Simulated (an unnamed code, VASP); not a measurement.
**One calculation of Na, two programs**

```
CELL_PARAMETERS angstrom
-1.90077 1.90077 2.66919
1.90077 -1.90077 2.66919
1.90077 1.90077 -2.66919
ATOMIC_POSITIONS crystal
Na 0.00000 0.00000 0.00000
```

Change from the starting cell: equal engineering shear yz, xz and xy +0.0000, equal normal strain along x, y and z +0.0500.

Alike in both runs: task single point; functional LDA; k mesh 18 × 18 × 18; occupations gaussian, width 0.15 eV; no spin polarisation.

|  | VASP | unnamed code |
| --- | --- | --- |
| version | VASP 6.6.1 | unnamed code |
| potentials or method | VASP PAW LDA potentials, release 64 (Na_pv) | scalar-relativistic, plane waves, PAW |
| plane-wave cutoff (eV) | 520 | 520 |
| valence electrons in the cell | 7 | 9 |

The unnamed code gave:

```
gap on the k mesh at the Fermi level (eV) : none
pressure (GPa)                            : -1.0
```

**Question.** Which values does VASP return?

**Answer.** gap on the k mesh at the Fermi level (eV): none; pressure (GPa): -1.1.

LDA's correlation is that of Perdew and Zunger in VASP and of Perdew and Wang (1992) in the unnamed code. A gap of «none» marks a metal or a gap that the smearing closes. VASP's potentials hold 7 valence electrons a cell and the unnamed code's 9, so a difference there can come from the potentials and not from the codes.

Cost of the runs:

- unnamed code: 16 s of wall time on 1 thread of an Arm Neoverse N1, started by `dft run input.yaml --threads 1 --pin off --max-ram 2048MiB --backend cpu --events-out ev --progress --plain --runs-dir out`.

Each time is that of a single run on a shared host, so it is rough. A time includes anything else that the run computed. The unnamed code was a development build.
